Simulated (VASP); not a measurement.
# Fe (P6_3/mmc) in VASP: further runs

Runs on Fe. Level: LDA. Tasks: single point.

Everything below comes from runs of VASP 6.6.1. Logs are shortened: lines on timing, memory, paths and dates and some standing lists are left out, and cuts for length are marked.

**1. The cell of the first run**

Symmetry: P6_3/mmc, No. 194, hexagonal system. Conventional cell: a = 2.471 Å, b = 2.471 Å, c = 3.905 Å, α = 90.00°, β = 90.00°, γ = 120.00°. Within 3.2 Å of Fe (site symmetry -6m2) lie 12 Fe at 2.42 to 2.47 Å.

This isn't the form of Fe at room conditions, which is bcc.

**2. Single point, LDA (10.32 Å³/atom)**

Contents of INCAR:

```
SYSTEM = Fe
  PREC = Accurate
  ENCUT = 520
  EDIFF = 1E-6
  ISMEAR = -1
  SIGMA = 0.1
  LREAL = .FALSE.
  LASPH = .TRUE.
  NELM = 100
  ALGO = Normal
  ISIF = 2
  LWAVE = .FALSE.
  LCHARG = .FALSE.
  NBANDS = 15
```

Contents of KPOINTS:

```
Automatic mesh
0
G
  17 17 9
  0 0 0
```

Contents of POSCAR:

```
Fe
1.0
    2.4706862474      0.0000000000      0.0000000000
   -1.2353431237      2.1396770550      0.0000000000
    0.0000000000      0.0000000000      3.9046267572
Fe
2
Direct
    0.3333333333      0.6666666667      0.2500000000
    0.6666666667      0.3333333333      0.7500000000
```

Potentials or basis: VASP PAW LDA potentials, release 64 (Fe).

Launch:

```bash
> cat potpaw_LDA.64/Fe/POTCAR > POTCAR
> mpirun -np 1 vasp_std > vasp.out
```

OUTCAR:

```text
SYSTEM = Fe
   PREC = Accurate
   ENCUT = 520
   EDIFF = 1E-6
   ISMEAR = -1
   LREAL = .FALSE.
   LASPH = .TRUE.
   NELM = 100
   ISIF = 2

 ion  position               nearest neighbor table
   1  0.333  0.667  0.250-   2 2.42   2 2.42   2 2.42   2 2.42   2 2.42   2 2.42
   2  0.667  0.333  0.750-   1 2.42   1 2.42   1 2.42   1 2.42   1 2.42   1 2.42

  LATTYP: Found a hexagonal cell.
 ALAT       =     2.4706862474
 C/A-ratio  =     1.5803814674

  Lattice vectors:

 A1 = (   2.4706862474,   0.0000000000,   0.0000000000)
 A2 = (  -1.2353431237,   2.1396770550,   0.0000000000)
 A3 = (   0.0000000000,   0.0000000000,   3.9046267572)

Analysis of symmetry for initial positions (statically):
=====================================================================
 Subroutine PRICEL returns:
 Original cell was already a primitive cell.

 Routine SETGRP: Setting up the symmetry group for a
 hexagonal supercell.

 Subroutine GETGRP returns: Found 24 space group operations
 (whereof 12 operations were pure point group operations)
 out of a pool of 24 trial point group operations.

The static configuration has the point symmetry D_3d.
 The point group associated with its full space group is D_6h.

Analysis of symmetry for dynamics (positions and initial velocities):
=====================================================================
 Subroutine PRICEL returns:
 Original cell was already a primitive cell.

 Routine SETGRP: Setting up the symmetry group for a
 hexagonal supercell.

 Subroutine GETGRP returns: Found 24 space group operations
 (whereof 12 operations were pure point group operations)
 out of a pool of 24 trial point group operations.

The dynamic configuration has the point symmetry D_3d.
 The point group associated with its full space group is D_6h.

 Subroutine INISYM returns: Found 24 space group operations
 (whereof 12 operations are pure point group operations),
 and found     1 'primitive' translations

----------------------------------------------------------------------------------------

                                     Primitive cell

  volume of cell :      20.6417

  direct lattice vectors                    reciprocal lattice vectors
     2.470686247  0.000000000  0.000000000     0.404745848  0.233680124  0.000000000
    -1.235343124  2.139677055  0.000000000     0.000000000  0.467360248  0.000000000
     0.000000000  0.000000000  3.904626757     0.000000000  0.000000000  0.256106425

  length of vectors
     2.470686247  2.470686247  3.904626757     0.467360248  0.467360248  0.256106425

  position of ions in fractional coordinates (direct lattice)
     0.333333333  0.666666667  0.250000000
     0.666666667  0.333333333  0.750000000

  ion indices of the primitive-cell ions
   primitive index   ion index
                 1           1
                 2           2

----------------------------------------------------------------------------------------

 KPOINTS: Automatic mesh

Automatic generation of k-mesh.
 Grid dimensions read from file:
 generate k-points for:   17   17    9

 Generating k-lattice:

  Cartesian coordinates                     Fractional coordinates (reciprocal lattice)
     0.023808579  0.013745890  0.000000000     0.058823529  0.000000000  0.000000000
     0.000000000  0.027491779  0.000000000     0.000000000  0.058823529  0.000000000
     0.000000000  0.000000000  0.028456269     0.000000000  0.000000000  0.111111111

  Length of vectors
     0.027491779  0.027491779  0.028456269

  Shift w.r.t. Gamma in fractional coordinates (k-lattice)
     0.000000000  0.000000000  0.000000000

 Subroutine IBZKPT returns following result:
 ===========================================

 Found    165 irreducible k-points:

 Following reciprocal coordinates:
            Coordinates               Weight
  0.000000  0.000000  0.000000      1.000000
  0.058824  0.000000  0.000000      6.000000
  0.117647  0.000000  0.000000      6.000000
  0.176471  0.000000  0.000000      6.000000
  0.235294  0.000000  0.000000      6.000000
  0.294118  0.000000  0.000000      6.000000
[... 16 lines left out ...]
  0.411765  0.117647  0.000000     12.000000
  0.176471  0.176471  0.000000      6.000000
 [... further k-points ...]
   k-points           NKPTS =    165   k-points in BZ     NKDIM =    165   number of bands    NBANDS=     15
   number of dos      NEDOS =    301   number of ions     NIONS =      2
   total plane-waves  NPLWV =   9720
   dimension x,y,z NGX =    18 NGY =   18 NGZ =   30
   dimension x,y,z NGXF=    36 NGYF=   36 NGZF=   60
   ions per type =               2
   NGX,Y,Z   is equivalent  to a cutoff of  12.11, 12.11, 12.77 a.u.
   NGXF,Y,Z  is equivalent  to a cutoff of  24.22, 24.22, 25.55 a.u.
 SYSTEM =  Fe
   PREC   = accura    normal or accurate (medium, high low for compatibility)
   ISTART =      0    job   : 0-new  1-cont  2-samecut
   ICHARG =      2    charge: 1-file 2-atom 10-const
   ISPIN  =      1    spin polarized calculation?
   LNONCOLLINEAR =      F non collinear calculations
   LSORBIT =      F    spin-orbit coupling
   LASPH  =      T    aspherical Exc in radial PAW
   ENCUT  =  520.0 eV  38.22 Ry    6.18 a.u.   4.59  4.59  7.26*2*pi/ulx,y,z
   NELM   =    100;   NELMIN=  2; NELMDL= -5     # of ELM steps
   EDIFF  = 0.1E-05   stopping-criterion for ELM
   LREAL  =      F    real-space projection
   EDIFFG = 0.1E-04   stopping-criterion for IOM
   NSW    =      0    number of steps for IOM
   IBRION =     -1    ionic relax: 0-MD 1-quasi-New 2-CG
   NFREE  =      0    steps in history (QN), initial steepest desc. (CG)
   ISIF   =      2    stress and relaxation
   ISYM   =      2    0-nonsym 1-usesym 2-fastsym
   POTIM  = 0.5000    time-step for ionic-motion
   TEBEG  =    0.0;   TEEND  =   0.0 temperature during run
   PSTRESS=    0.0 pullay stress
   NELECT =      16.0000    total number of electrons
   NUPDOWN=      -1.0000    fix difference up-down
   EMIN   =  10.00;   EMAX   =-10.00  energy-range for DOS
   EFERMI =   0.00;   METHOD = LEGACY
   ISMEAR =    -1;   SIGMA  =   0.10  broadening in eV -4-tet -1-fermi 0-gaus
   EFERMI_NEDOS =   21; number of points for ismear=-14 and -15
   IALGO  =     38    algorithm
   IMIX   =      4    mixing-type and parameters
     AMIX     =   0.40;   BMIX     =  1.00
     AMIX_MAG =   1.60;   BMIX_MAG =  1.00
  volume/ion in A,a.u.               =      10.32        69.65
  Fermi-wavevector in a.u.,A,eV,Ry     =   1.503833  2.841833 30.769775  2.261515
  Thomas-Fermi vector in A             =   2.614892
   LORBIT       =      0    0 simple, 1 ext, 2 COOP (PROOUT), +10 PAW based schemes
   GGA     = CA    functional components
   LHFCALC =     F    Hartree Fock is set to
   AEXX    =    0.0000 exact exchange contribution
   IVDW    =     0    specifies the selected vdW correction
   LEPSILON=     F    determine dielectric tensor
   LRPA    =     F    only Hartree local field effects (RPA)
 non-spin polarized calculation
  energy-cutoff  :      520.00
  volume of cell :       20.64
 maximum number of plane-waves:       573
   NGX =  9   NGY =  9   NGZ = 15

 number of electron      16.0000001 magnetization

 Free energy of the ion-electron system (eV)
  ---------------------------------------------------
  ext. energy  EPLUGINS =         0.00000000
  ---------------------------------------------------
  free energy    TOTEN  =       -18.74499737 eV

  energy without entropy =      -18.65616039  energy(sigma->0) =      -18.70057888

 E-fermi :   6.6076     XC(G=0): -13.9997

 val. band max:        6.6044032251   @ k =   0.2941   0.0000   0.0000
 cond. band min:       6.6089955212   @ k =   0.4706   0.0000   0.2222
 fundamental gap:      0.0045922961
 Fermi energy:         6.6076089484

 k-point     1 :       0.0000    0.0000    0.0000
  band No.  band energies     occupation
      1      -2.1790      2.00000
      2       1.7473      2.00000
      3       4.9793      2.00000
      4       4.9793      2.00000
      5       5.1017      2.00000
      6       5.4375      1.99998
      7       5.4375      1.99998
      8       5.7746      1.99952
      9       5.7746      1.99952
     10       7.2187      0.00443
     11       7.3160      0.00168
     12       7.3160      0.00168
     13      15.2724      0.00000
     14      28.5081      0.00000
     15      32.0708      0.00000

 k-point     2 :       0.0588    0.0000    0.0000
  band No.  band energies     occupation
      1      -2.0514      2.00000
      2       1.8308      2.00000
      3       4.7979      2.00000
      4       5.0508      2.00000
      5       5.2558      2.00000
      6       5.4017      1.99999
      7       5.5000      1.99997
      8       5.6874      1.99980
      9       5.7251      1.99971
     10       6.3502      1.85832
     11       7.3400      0.00132
     12       8.3451      0.00000
     13      15.2798      0.00000
     14      27.9571      0.00000
     15      30.3354      0.00000

 k-point     3 :       0.1176    0.0000    0.0000
  band No.  band energies     occupation
      1      -1.6765      2.00000
      2       2.0612      2.00000
      3       4.5286      2.00000
      4       5.2077      2.00000
      5       5.2597      2.00000
      6       5.2785      2.00000
      7       5.4935      1.99997
      8       5.5923      1.99992
      9       5.6819      1.99981
     10       5.8729      1.99871
     11       7.4003      0.00072
     12       9.5259      0.00000
     13      15.3063      0.00000
     14      26.0423      0.00000
     15      29.1317      0.00000
[... 343 lines left out ...]
 k-point    23 :       0.4118    0.1176    0.0000
  band No.  band energies     occupation
      1       2.3652      2.00000
      2       2.4728      2.00000
      3       2.5969      2.00000
      4       4.2589      2.00000
      5       4.6146      2.00000
      6       5.0545      2.00000
      7       5.5870      1.99993
      8       7.3599      0.00108
      9       7.4768      0.00034
     10       7.5967      0.00010
     11       9.5316      0.00000
     12      12.0097      0.00000
     13      18.0602      0.00000
     14      18.6528      0.00000
     15      19.6559      0.00000

 k-point    24 :       0.1765    0.1765    0.0000
  band No.  band energies     occupation
      1       0.7979      2.00000
      2       3.0233      2.00000
      3       3.3539      2.00000
      4       3.5252      2.00000
      5       4.7514      2.00000
      6       5.1263      2.00000
      7       5.5168      1.99996
      8       6.1429      1.98100
      9       6.7210      0.48688
     10       7.2364      0.00371
     11       7.5232      0.00021
     12      13.8922      0.00000
     13      15.7452      0.00000
     14      19.9136      0.00000
     15      20.5723      0.00000

 [... further k-points ...]

------------------------ aborting loop because EDIFF is reached ----------------------------------------

  FORCE on cell =-STRESS in cart. coord.  units (eV):
  Direction    XX          YY          ZZ          XY          YZ          ZX
  --------------------------------------------------------------------------------------
  -------------------------------------------------------------------------------------
  Total       -2.8666460     -2.8666460     -2.9749252      0.0000000      0.0000000     -0.0000000
  in kB     -222.5047543   -222.5047543   -230.9092192      0.0000000      0.0000000     -0.0000000
  external PRESSURE =    -225.3062426 kB  Pullay stress =       0.0000000 kB

 VOLUME and BASIS-vectors are now :
 -----------------------------------------------------------------------------
  energy-cutoff  :      520.00
  volume of cell :       20.64
      direct lattice vectors                 reciprocal lattice vectors
     2.470686247  0.000000000  0.000000000     0.404745848  0.233680124  0.000000000
    -1.235343124  2.139677055  0.000000000     0.000000000  0.467360248  0.000000000
     0.000000000  0.000000000  3.904626757     0.000000000  0.000000000  0.256106425

 POSITION                                       TOTAL-FORCE (eV/Angst)
 -----------------------------------------------------------------------------------
     -0.00000      1.42645      0.97616         0.000000     -0.000000      0.000000
      1.23534      0.71323      2.92847        -0.000000      0.000000      0.000000
 -----------------------------------------------------------------------------------
    total drift:                               -0.000000      0.000000     -0.000000

  FREE ENERGIE OF THE ION-ELECTRON SYSTEM (eV)
  ---------------------------------------------------
  free  energy   TOTEN  =       -18.7449973660 eV

  energy  without entropy=      -18.6561603918  energy(sigma->0) =      -18.70057888
```

It took 53 s on 1 thread of Intel Xeon 8259CL, shared host; peak memory 0.15 GiB.

Results:

```
Free energy            : -18.7450 eV
Pressure               : -22.5 GPa
Band gap on the k mesh : zero (bands 8 and 9 overlap by 1.85 eV)
```

Caveat: the cell stands under tension; the run has no spin polarisation.

**3. Single point, LDA (10.70 Å³/atom)**

This run uses another cell than the first one, of 10.70 Å³/atom.

Contents of INCAR:

```
ALGO = Normal
EDIFF = 1E-6
ENCUT = 520
GGA = CA
ISIF = 2
ISMEAR = -1
LASPH = True
LCHARG = False
LREAL = False
LWAVE = False
NBANDS = 15
NELM = 60
PREC = Accurate
SIGMA = 0.1
```

Contents of KPOINTS:

```
k-points
0
Gamma
  17 17 9
```

Contents of POSCAR:

```
Fe
1.0
    2.5008195372      0.0000000000      0.0000000000
   -1.2504097686      2.1657732495      0.0000000000
    0.0000000000      0.0000000000      3.9522488500
Fe
2
Direct
    0.3333333333      0.6666666667      0.2500000000
    0.6666666667      0.3333333333      0.7500000000
```

Potentials or basis: VASP PAW LDA potentials, release 64 (Fe).

Launch:

```bash
> cat potpaw_LDA.64/Fe/POTCAR > POTCAR
> mpirun -np 1 vasp_std > vasp.out
```

Wall time 57 s (1 thread of Intel Xeon 8259CL, shared host); peak memory 0.16 GiB.

Results (log left out):

```
Free energy            : -18.6182 eV
Pressure               : -30.3 GPa
Band gap on the k mesh : zero (bands 8 and 9 overlap by 1.76 eV)
```

Stress tensor (GPa, compression positive):
```
-29.96   0.00   0.00
  0.00 -29.96   0.00
  0.00   0.00 -31.12
```

Levels at points of the mesh, in eV from the Fermi level:
| k point | band 4 | band 5 | band 6 | band 7 | band 8 | band 9 | band 10 | band 11 | band 12 | band 13 |
| --- | --- | --- | --- | --- | --- | --- | --- | --- | --- | --- |
| (0.00, 0.00, 0.00) | -1.54 | -1.43 | -1.11 | -1.11 | -0.79 | -0.79 | 0.60 | 0.67 | 0.67 | 8.31 |

Caveat: the cell stands under tension; the run has no spin polarisation.
